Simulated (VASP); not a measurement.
# Mo4H2CS8F2 in VASP: single point with PBE+D3(BJ)

Aim: the single point of Mo4H2CS8F2 with PBE+D3(BJ).

All numbers are computed with VASP 6.6.1; they aren't measurements. Logs are shortened: lines on timing, memory, paths and dates and some standing lists are left out, and cuts for length are marked.

## Step 1: The cell of the first run

The cell holds a slab with vacuum, 17 atoms: a = 6.306 Å, b = 6.306 Å, c = 22.939 Å, α = 90.00°, β = 90.00°, γ = 120.00°.

## Step 2: Single point, PBE+D3(BJ)

INCAR reads:

```
SYSTEM = Mo4H2CS8F2
PREC = Accurate
ENCUT = 520
EDIFF = 1E-7
ISMEAR = 0
SIGMA = 0.05
LREAL = Auto
LASPH = .TRUE.
NELM = 100
ALGO = Normal
ISIF = 2
LWAVE = .FALSE.
LCHARG = .FALSE.
LDIPOL = .TRUE.
IDIPOL = 3
DIPOL = 0.5 0.5 0.482
GGA = PE
IVDW = 12
NBANDS = 76
```

KPOINTS reads:

```
Automatic mesh
0
G
  3 3 1
  0 0 0
```

POSCAR reads:

```
Mo4H2CS8F2
1.0
    6.3058975174      0.0000000000      0.0000000000
   -3.1529487587      5.4610674438      0.0000000000
    0.0000000000      0.0000000000     22.9389323976
S Mo F C H
8 4 2 1 2
Direct
    0.6666666667      0.3333333333      0.3487520632
    0.6666666667      0.8333333333      0.3487520632
    0.1666666667      0.3333333333      0.3487520632
    0.1666666667      0.8333333333      0.3487520632
    0.6667856850      0.3334557730      0.4855275638
    0.6667703248      0.8332407073      0.4855131762
    0.1666326288      0.3333905450      0.4855456389
    0.1664934629      0.8331543501      0.4852141685
    0.3334590516      0.1669541528      0.4171409708
    0.3334746113      0.6665187394      0.4171060091
    0.8333488248      0.1666708763      0.4171449636
    0.8330751052      0.6665161616      0.4170572027
    0.2953433066      1.1652222927      0.6293695040
    0.4942650418      0.9570385291      0.6269374207
    0.2735301142      0.9405928684      0.6393101146
    0.1340960169      0.8063728626      0.6096132220
    0.2321488840      0.8948635227      0.6857602052
```

Potentials or basis: VASP PAW PBE potentials, release 64 (S, Mo_sv, F, C, H).

Started as:

```
$ cat potpaw_PBE.64/S/POTCAR potpaw_PBE.64/Mo_sv/POTCAR potpaw_PBE.64/F/POTCAR potpaw_PBE.64/C/POTCAR potpaw_PBE.64/H/POTCAR > POTCAR
$ mpirun -np 1 vasp_std > vasp.out
```

OUTCAR:

```text
SYSTEM = Mo4H2CS8F2
   PREC = Accurate
   ENCUT = 520
   EDIFF = 1E-7
   ISMEAR = 0
   LREAL = Auto
   LASPH = .TRUE.
   NELM = 100
   ISIF = 2
   GGA = PE
   IVDW = 12
 IVDW          = 12

 ion  position               nearest neighbor table
   1  0.667  0.333  0.349-  12 2.40   9 2.40  11 2.40
   2  0.667  0.833  0.349-  12 2.40  10 2.40  11 2.40
   3  0.167  0.333  0.349-  10 2.40   9 2.40  11 2.40
   4  0.167  0.833  0.349-  12 2.40  10 2.40   9 2.40
   5  0.667  0.333  0.486-   9 2.40  11 2.40  12 2.40
   6  0.667  0.833  0.486-  12 2.40  11 2.40  10 2.40
   7  0.167  0.333  0.486-  10 2.40   9 2.40  11 2.40
   8  0.166  0.833  0.485-  12 2.40  10 2.40   9 2.40
   9  0.333  0.167  0.417-   8 2.40   3 2.40   1 2.40   5 2.40   7 2.40   4 2.40  10 3.15  12 3.15
                            11 3.15  11 3.15  12 3.16  10 3.16
  10  0.333  0.667  0.417-   8 2.40   3 2.40   2 2.40   7 2.40   6 2.40   4 2.40   9 3.15  12 3.15
                            11 3.15  11 3.15  12 3.16   9 3.16
  11  0.833  0.167  0.417-   5 2.40   7 2.40   3 2.40   2 2.40   6 2.40   1 2.40   9 3.15  12 3.15
                            10 3.15  10 3.15  12 3.15   9 3.15
  12  0.833  0.667  0.417-   8 2.40   1 2.40   2 2.40   6 2.40   4 2.40   5 2.40   9 3.15  10 3.15
                            11 3.15  11 3.15  10 3.16   9 3.16
  13  0.295  0.165  0.629-  15 1.37
  14  0.494  0.957  0.627-  15 1.37
  15  0.274  0.941  0.639-  16 1.10  17 1.10  13 1.37  14 1.37
  16  0.134  0.806  0.610-  15 1.10
  17  0.232  0.895  0.686-  15 1.10

  LATTYP: Found a hexagonal cell.
 ALAT       =     6.3058975174
 C/A-ratio  =     3.6376950837

  Lattice vectors:

 A1 = (   6.3058975174,   0.0000000000,   0.0000000000)
 A2 = (  -3.1529487587,   5.4610674438,   0.0000000000)
 A3 = (   0.0000000000,   0.0000000000,  22.9389323976)

Analysis of symmetry for initial positions (statically):
=====================================================================
 Subroutine PRICEL returns:
 Original cell was already a primitive cell.

 Routine SETGRP: Setting up the symmetry group for a
 hexagonal supercell.

 Subroutine GETGRP returns: Found  1 space group operations
 (whereof  1 operations were pure point group operations)
 out of a pool of 24 trial point group operations.

The static configuration has the point symmetry C_1 .

Analysis of symmetry for dynamics (positions and initial velocities):
[... 132 lines left out ...]
   NELECT =     124.0000    total number of electrons
   NUPDOWN=      -1.0000    fix difference up-down
   EMIN   =  10.00;   EMAX   =-10.00  energy-range for DOS
   EFERMI =   0.00;   METHOD = LEGACY
   ISMEAR =     0;   SIGMA  =   0.05  broadening in eV -4-tet -1-fermi 0-gaus
   EFERMI_NEDOS =   21; number of points for ismear=-14 and -15
   IALGO  =     38    algorithm
   IMIX   =      4    mixing-type and parameters
     AMIX     =   0.40;   BMIX     =  1.00
     AMIX_MAG =   1.60;   BMIX_MAG =  1.00
  volume/ion in A,a.u.               =      46.47       313.58
  Fermi-wavevector in a.u.,A,eV,Ry     =   0.883113  1.668841 10.611023  0.779888
  Thomas-Fermi vector in A             =   2.003835
   LORBIT       =      0    0 simple, 1 ext, 2 COOP (PROOUT), +10 PAW based schemes
   GGA     = PE    functional components
   LHFCALC =     F    Hartree Fock is set to
   AEXX    =    0.0000 exact exchange contribution
   IVDW    =    12    specifies the selected vdW correction
   LEPSILON=     F    determine dielectric tensor
   LRPA    =     F    only Hartree local field effects (RPA)
 non-spin polarized calculation
 Gauss-broadening in eV      SIGMA  =   0.05
  energy-cutoff  :      520.00
  volume of cell :      789.95
 maximum number of plane-waves:     21319
   NGX = 23   NGY = 23   NGZ = 85

 dipolmoment           0.000000      0.000000      0.014112 electrons x Angstroem

 number of electron     123.9999994 magnetization

 dipolmoment           0.000000      0.000000     -0.115829 electrons x Angstroem

 Free energy of the ion-electron system (eV)
  ---------------------------------------------------
  ext. energy  EPLUGINS =         0.00000000
  ---------------------------------------------------
  free energy    TOTEN  =      -111.79417256 eV

  energy without entropy =     -111.79417256  energy(sigma->0) =     -111.79417256

 E-fermi :  -1.6713     XC(G=0):  -3.9936

 val. band max:       -1.9535044934   @ k =   0.3333   0.3333   0.0000
 cond. band min:      -0.1702397093   @ k =   0.3333   0.3333   0.0000
 fundamental gap:      1.7832647841
 Fermi energy:        -1.6713310657

 k-point     1 :       0.0000    0.0000    0.0000
  band No.  band energies     occupation
      1     -62.7887      2.00000
      2     -62.7489      2.00000
      3     -62.7457      2.00000
      4     -62.7433      2.00000
      5     -37.1175      2.00000
      6     -37.1151      2.00000
[... 374 lines left out ...]
     73       1.0781      0.00000
     74       1.6676      0.00000
 [bands above 74 left out]

------------------------ aborting loop because EDIFF is reached ----------------------------------------

 vacuum level on the upper side and lower side of the slab       (xc-potential included)        -0.352         0.291

 Edisp (eV)   -4.04510

 E8    (eV) :    -1.7102

  FORCE on cell =-STRESS in cart. coord.  units (eV):
  Direction    XX          YY          ZZ          XY          YZ          ZX
  --------------------------------------------------------------------------------------
  -------------------------------------------------------------------------------------
  Total       0.18266     0.02352    -0.43925    -0.17983    -0.06928    -0.06951
  in kB       0.37047     0.04771    -0.89090    -0.36474    -0.14052    -0.14099
  external pressure =       -0.16 kB  Pullay stress =        0.00 kB

 VOLUME and BASIS-vectors are now :
 -----------------------------------------------------------------------------
  energy-cutoff  :      520.00
  volume of cell :      789.95
      direct lattice vectors                 reciprocal lattice vectors
     6.305897517  0.000000000  0.000000000     0.158581708  0.091557192  0.000000000
    -3.152948759  5.461067444  0.000000000     0.000000000  0.183114384  0.000000000
     0.000000000  0.000000000 22.938932398     0.000000000  0.000000000  0.043594008

 POSITION                                       TOTAL-FORCE (eV/Angst)
 -----------------------------------------------------------------------------------
      3.15295      1.82036      8.00000        -0.000248     -0.009566      0.011302
      1.57647      4.55089      8.00000        -0.003084      0.005448      0.007552
      0.00000      1.82036      8.00000         0.000379     -0.003148      0.015985
     -1.57647      4.55089      8.00000         0.005602      0.006848      0.020638
      3.15331      1.82102     11.13748         0.000306     -0.000335     -0.011128
      1.57742      4.55038     11.13715        -0.000120      0.000376     -0.010791
[... 9 lines left out ...]
     -1.69686      4.40366     13.98388         0.007193      0.009832      0.002809
     -1.35755      4.88691     15.73061         0.003632      0.008079     -0.013778
 -----------------------------------------------------------------------------------
    total drift:                               -0.002933     -0.000709      0.013119

  FREE ENERGIE OF THE ION-ELECTRON SYSTEM (eV)
  ---------------------------------------------------
  free  energy   TOTEN  =      -115.8392768010 eV

  energy  without entropy=     -115.8392768010  energy(sigma->0) =     -115.83927680

 vacuum level on the upper side and lower side of the slab         3.299         3.929
```

It took 11 min on 1 thread of Intel Xeon 6975P-C (Granite Rapids), shared host; peak memory 0.92 GiB.

What came out:

- Free energy: -115.8393 eV
- Largest force: 0.413 eV/Å
- Band gap on the k mesh: 1.78 eV
- Dispersion energy per atom: -0.238 eV

Forces on the atoms (eV/Å):
```
S    0.000 -0.010  0.011
S   -0.003  0.005  0.008
S    0.000 -0.003  0.016
S    0.006  0.007  0.021
S    0.000  0.000 -0.011
S    0.000  0.000 -0.011
S    0.000  0.000 -0.012
S    0.000  0.000 -0.017
Mo   0.000  0.001  0.001
Mo   0.001 -0.001  0.000
Mo   0.000  0.000  0.000
Mo  -0.001  0.000 -0.001
F   -0.159  0.315 -0.058
F    0.331  0.014 -0.066
C   -0.186 -0.346  0.129
H    0.007  0.010  0.003
H    0.004  0.008 -0.014
```

Levels at points of the mesh, in eV from the valence-band top:
| k point | band 59 | band 60 | band 61 | band 62 | band 63 | band 64 | band 65 | band 66 |
| --- | --- | --- | --- | --- | --- | --- | --- | --- |
| (0.00, 0.00, 0.00) | -0.65 | -0.65 | -0.65 | -0.09 | 2.35 | 2.36 | 2.36 | 2.84 |
